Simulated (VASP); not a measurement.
# Mg (Cmcm) in VASP: single point with PBE

Aim: the single point of Mg with PBE.

Everything below comes from runs of VASP 6.6.1. Logs are shortened: lines on timing, memory, paths and dates and some standing lists are left out, and cuts for length are marked.

### Step 1. The cell of the first run

Symmetry: Cmcm, No. 63, orthorhombic system. The conventional cell has a = 2.728 Å, b = 5.559 Å, c = 5.210 Å, α = 90.00°, β = 90.00°, γ = 90.00°. Mg (site symmetry m2m) has 12 Mg at 2.73 to 3.20 Å within 3.6 Å.

### Step 2. Single point, PBE (strain -0.1500 x Voigt [1, 0, 0, 0, 0, 0])

Input file INCAR:

```
SYSTEM = Mg
PREC = Accurate
ENCUT = 520
EDIFF = 1E-7
ISMEAR = 0
SIGMA = 0.15
LREAL = .False.
LASPH = .True.
NELM = 100
ALGO = Fast
ISIF = 2
LWAVE = .False.
LCHARG = .False.
GGA = PE
NBANDS = 9
```

Input file KPOINTS:

```
regular mesh
0
Gamma
  18 18 10
  0 0 0
```

Input file POSCAR:

```
Mg
1.0
    2.7278808026      0.0000000000      0.0000000000
   -1.3639404013      2.7793106748      0.0000000000
    0.0000000000      0.0000000000      5.2103300000
Mg
2
Direct
    0.3333333333      0.6666666667      0.2500000000
    0.6666666667      0.3333333333      0.7500000000
```

Potentials or basis: VASP PAW PBE potentials, release 64 (Mg).

Run with:

```bash
$ cat potpaw_PBE.64/Mg/POTCAR > POTCAR
$ mpirun -np 1 vasp_std > vasp.out
```

OUTCAR:

```text
SYSTEM = Mg
   PREC = Accurate
   ENCUT = 520
   EDIFF = 1E-7
   ISMEAR = 0
   LREAL = .False.
   LASPH = .True.
   NELM = 100
   ISIF = 2
   GGA = PE

 ion  position               nearest neighbor table
   1  0.333  0.667  0.250-   2 3.08   2 3.08   2 3.08   2 3.08   2 3.20   2 3.20
   2  0.667  0.333  0.750-   1 3.08   1 3.08   1 3.08   1 3.08   1 3.20   1 3.20

  LATTYP: Found a base centered orthorhombic cell.
 ALAT       =     2.7278808026
 B/A-ratio  =     2.0377068325
 C/A-ratio  =     1.9100284716

  Lattice vectors:

 A1 = (   1.3639404013,  -2.7793106748,   0.0000000000)
 A2 = (   1.3639404013,   2.7793106748,   0.0000000000)
 A3 = (   0.0000000000,   0.0000000000,   5.2103300000)

Analysis of symmetry for initial positions (statically):
=====================================================================
 Subroutine PRICEL returns:
 Original cell was already a primitive cell.

 Routine SETGRP: Setting up the symmetry group for a
 base centered orthorhombic supercell.

 Subroutine GETGRP returns: Found  8 space group operations
 (whereof  4 operations were pure point group operations)
 out of a pool of  8 trial point group operations.

The static configuration has the point symmetry C_2h.
 The point group associated with its full space group is D_2h.

Analysis of symmetry for dynamics (positions and initial velocities):
=====================================================================
 Subroutine PRICEL returns:
 Original cell was already a primitive cell.

 Routine SETGRP: Setting up the symmetry group for a
 base centered orthorhombic supercell.

 Subroutine GETGRP returns: Found  8 space group operations
 (whereof  4 operations were pure point group operations)
 out of a pool of  8 trial point group operations.

The dynamic configuration has the point symmetry C_2h.
 The point group associated with its full space group is D_2h.

 Subroutine INISYM returns: Found  8 space group operations
 (whereof  4 operations are pure point group operations),
 and found     1 'primitive' translations

----------------------------------------------------------------------------------------

                                     Primitive cell

  volume of cell :      39.5028

  direct lattice vectors                    reciprocal lattice vectors
     2.727880803  0.000000000  0.000000000     0.366584933  0.179900723  0.000000000
    -1.363940401  2.779310675  0.000000000     0.000000000  0.359801446  0.000000000
     0.000000000  0.000000000  5.210330000     0.000000000  0.000000000  0.191926423

  length of vectors
     2.727880803  3.095949167  5.210330000     0.408348850  0.359801446  0.191926423

  position of ions in fractional coordinates (direct lattice)
     0.333333333  0.666666667  0.250000000
     0.666666667  0.333333333  0.750000000

  ion indices of the primitive-cell ions
   primitive index   ion index
                 1           1
                 2           2

----------------------------------------------------------------------------------------

 KPOINTS: regular mesh

Automatic generation of k-mesh.
 Grid dimensions read from file:
 generate k-points for:   18   18   10

 Generating k-lattice:

  Cartesian coordinates                     Fractional coordinates (reciprocal lattice)
     0.020365830  0.009994485  0.000000000     0.055555556  0.000000000  0.000000000
     0.000000000  0.019988969  0.000000000     0.000000000  0.055555556  0.000000000
     0.000000000  0.000000000  0.019192642     0.000000000  0.000000000  0.100000000

  Length of vectors
     0.022686047  0.019988969  0.019192642

  Shift w.r.t. Gamma in fractional coordinates (k-lattice)
     0.000000000  0.000000000  0.000000000

 Subroutine IBZKPT returns following result:
 ===========================================

 Found    546 irreducible k-points:

 Following reciprocal coordinates:
            Coordinates               Weight
  0.000000  0.000000  0.000000      1.000000
  0.055556  0.000000  0.000000      4.000000
  0.111111  0.000000  0.000000      4.000000
  0.166667  0.000000  0.000000      4.000000
  0.222222  0.000000  0.000000      4.000000
  0.277778  0.000000  0.000000      4.000000
[... 16 lines left out ...]
 -0.333333  0.055556  0.000000      4.000000
 -0.277778  0.055556  0.000000      4.000000
 [... further k-points ...]
   k-points           NKPTS =    546   k-points in BZ     NKDIM =    546   number of bands    NBANDS=      9
   number of dos      NEDOS =    301   number of ions     NIONS =      2
   total plane-waves  NPLWV =  19200
   dimension x,y,z NGX =    20 NGY =   24 NGZ =   40
   dimension x,y,z NGXF=    40 NGYF=   48 NGZF=   80
   ions per type =               2
   NGX,Y,Z   is equivalent  to a cutoff of  12.19, 12.89, 12.76 a.u.
   NGXF,Y,Z  is equivalent  to a cutoff of  24.38, 25.77, 25.53 a.u.
 SYSTEM =  Mg
   PREC   = accura    normal or accurate (medium, high low for compatibility)
   ISTART =      0    job   : 0-new  1-cont  2-samecut
   ICHARG =      2    charge: 1-file 2-atom 10-const
   ISPIN  =      1    spin polarized calculation?
   LNONCOLLINEAR =      F non collinear calculations
   LSORBIT =      F    spin-orbit coupling
   LASPH  =      T    aspherical Exc in radial PAW
   ENCUT  =  520.0 eV  38.22 Ry    6.18 a.u.   5.07  5.76  9.69*2*pi/ulx,y,z
   NELM   =    100;   NELMIN=  2; NELMDL= -5     # of ELM steps
   EDIFF  = 0.1E-06   stopping-criterion for ELM
   LREAL  =      F    real-space projection
   EDIFFG = 0.1E-05   stopping-criterion for IOM
   NSW    =      0    number of steps for IOM
   IBRION =     -1    ionic relax: 0-MD 1-quasi-New 2-CG
   NFREE  =      0    steps in history (QN), initial steepest desc. (CG)
   ISIF   =      2    stress and relaxation
   ISYM   =      2    0-nonsym 1-usesym 2-fastsym
   POTIM  = 0.5000    time-step for ionic-motion
   TEBEG  =    0.0;   TEEND  =   0.0 temperature during run
   PSTRESS=    0.0 pullay stress
   NELECT =       4.0000    total number of electrons
   NUPDOWN=      -1.0000    fix difference up-down
   EMIN   =  10.00;   EMAX   =-10.00  energy-range for DOS
   EFERMI =   0.00;   METHOD = LEGACY
   ISMEAR =     0;   SIGMA  =   0.15  broadening in eV -4-tet -1-fermi 0-gaus
   EFERMI_NEDOS =   21; number of points for ismear=-14 and -15
   IALGO  =     68    algorithm
   IMIX   =      4    mixing-type and parameters
     AMIX     =   0.40;   BMIX     =  1.00
     AMIX_MAG =   1.60;   BMIX_MAG =  1.00
  volume/ion in A,a.u.               =      19.75       133.29
  Fermi-wavevector in a.u.,A,eV,Ry     =   0.763049  1.441953  7.921901  0.582243
  Thomas-Fermi vector in A             =   1.862645
   LORBIT       =      0    0 simple, 1 ext, 2 COOP (PROOUT), +10 PAW based schemes
   GGA     = PE    functional components
   LHFCALC =     F    Hartree Fock is set to
   AEXX    =    0.0000 exact exchange contribution
   IVDW    =     0    specifies the selected vdW correction
   LEPSILON=     F    determine dielectric tensor
   LRPA    =     F    only Hartree local field effects (RPA)
 non-spin polarized calculation
 RMM-DIIS sequential band-by-band and
 Gauss-broadening in eV      SIGMA  =   0.15
  energy-cutoff  :      520.00
  volume of cell :       39.50
 maximum number of plane-waves:      1085
   NGX = 11   NGY = 11   NGZ = 19

 number of electron       4.0000000 magnetization

 Free energy of the ion-electron system (eV)
  ---------------------------------------------------
  ext. energy  EPLUGINS =         0.00000000
  ---------------------------------------------------
  free energy    TOTEN  =        -2.68959249 eV

  energy without entropy =       -2.68115386  energy(sigma->0) =       -2.68537317

 E-fermi :   3.4097     XC(G=0):  -8.9636

 val. band max:        3.3912074767   @ k =   0.1667   0.3333   0.2000
 cond. band min:       3.4198532551   @ k =   0.0000   0.3889   0.3000
 fundamental gap:      0.0286457784
 Fermi energy:         3.4097069090

 k-point     1 :       0.0000    0.0000    0.0000
  band No.  band energies     occupation
      1      -4.1357      2.00000
      2       1.0889      2.00000
      3       1.4654      2.00000
      4      13.8390      0.00000
      5      13.8695      0.00000
      6      15.6918      0.00000
      7      17.1010      0.00000
      8      17.8798      0.00000
      9      18.4584      0.00000

 k-point     2 :       0.0556    0.0000    0.0000
  band No.  band energies     occupation
      1      -4.0579      2.00000
      2       1.1590      2.00000
      3       1.5410      2.00000
      4      13.0371      0.00000
      5      14.6419      0.00000
      6      15.5406      0.00000
      7      17.0069      0.00000
      8      17.1479      0.00000
      9      17.8635      0.00000

 k-point     3 :       0.1111    0.0000    0.0000
  band No.  band energies     occupation
      1      -3.8252      2.00000
      2       1.3694      2.00000
      3       1.7663      2.00000
      4      12.2759      0.00000
      5      14.1883      0.00000
      6      15.2384      0.00000
      7      16.8142      0.00000
      8      16.8582      0.00000
      9      17.2056      0.00000

 k-point     4 :       0.1667    0.0000    0.0000
  band No.  band energies     occupation
      1      -3.4388      2.00000
      2       1.7204      2.00000
      3       2.1367      2.00000
      4      11.5016      0.00000
      5      12.4467      0.00000
      6      14.9766      0.00000
      7      16.0816      0.00000
      8      16.5364      0.00000
      9      16.8471      0.00000
[... 205 lines left out ...]
 k-point    22 :      -0.3889    0.0556    0.0000
  band No.  band energies     occupation
      1      -0.7658      2.00000
      2       4.2114      0.00000
      3       4.2468      0.00000
      4       6.1338      0.00000
      5      10.0423      0.00000
      6      10.3102      0.00000
      7      11.1474      0.00000
      8      13.7780      0.00000
      9      15.1077      0.00000

 k-point    23 :      -0.3333    0.0556    0.0000
  band No.  band energies     occupation
      1      -1.6787      2.00000
      2       3.3477      1.44141
      3       3.7132      0.00422
      4       7.4887      0.00000
      5      11.0921      0.00000
      6      11.6939      0.00000
      7      11.9892      0.00000
      8      14.3679      0.00000
      9      15.7188      0.00000

 k-point    24 :      -0.2778    0.0556    0.0000
  band No.  band energies     occupation
      1      -2.4518      2.00000
      2       2.6268      2.00000
      3       3.0525      1.99924
      4       9.1969      0.00000
      5      12.0027      0.00000
      6      12.3740      0.00000
      7      13.7875      0.00000
      8      15.1841      0.00000
      9      16.4261      0.00000

 [... further k-points ...]

------------------------ aborting loop because EDIFF is reached ----------------------------------------

  FORCE on cell =-STRESS in cart. coord.  units (eV):
  Direction    XX          YY          ZZ          XY          YZ          ZX
  --------------------------------------------------------------------------------------
  -------------------------------------------------------------------------------------
  Total        5.0342364      0.7559266      0.6601267      0.0000000     -0.0000000      0.0000000
  in kB      204.1815375     30.6593182     26.7738088      0.0000000     -0.0000000      0.0000000
  external PRESSURE =      87.2048882 kB  Pullay stress =       0.0000000 kB

 VOLUME and BASIS-vectors are now :
 -----------------------------------------------------------------------------
  energy-cutoff  :      520.00
  volume of cell :       39.50
      direct lattice vectors                 reciprocal lattice vectors
     2.727880803  0.000000000  0.000000000     0.366584933  0.179900723  0.000000000
    -1.363940401  2.779310675  0.000000000     0.000000000  0.359801446  0.000000000
     0.000000000  0.000000000  5.210330000     0.000000000  0.000000000  0.191926423

 POSITION                                       TOTAL-FORCE (eV/Angst)
 -----------------------------------------------------------------------------------
     -0.00000      1.85287      1.30258         0.000000      0.154040     -0.000000
      1.36394      0.92644      3.90775         0.000000     -0.154040      0.000000
 -----------------------------------------------------------------------------------
    total drift:                               -0.000000      0.000000     -0.000000

  FREE ENERGIE OF THE ION-ELECTRON SYSTEM (eV)
  ---------------------------------------------------
  free  energy   TOTEN  =        -2.6895924917 eV

  energy  without entropy=       -2.6811538563  energy(sigma->0) =       -2.68537317
```

Wall time 2.1 min (1 thread of Intel Xeon Platinum 8259CL at 2.50GHz (Skylake/Cascade Lake), shared host); peak memory 0.29 GiB.

Results:

```yaml
Free_energy: -2.6896 eV
Pressure: 8.7 GPa
Largest_force: 0.154 eV/Å
Band_gap_on_the_k_mesh: zero (bands 2 and 3 overlap by 3.18 eV)
```

Forces in eV/Å, atoms in the order of the input:
```
Mg   0.000  0.154  0.000
Mg   0.000 -0.154  0.000
```

Caveat: the cell differs from its parent crystal (strain -0.1500 x Voigt [1, 0, 0, 0, 0, 0]); the stress differs along the axes, from 3 to 20 GPa.

The gap in the log of VASP goes by the Fermi energy; the results here count the filled bands.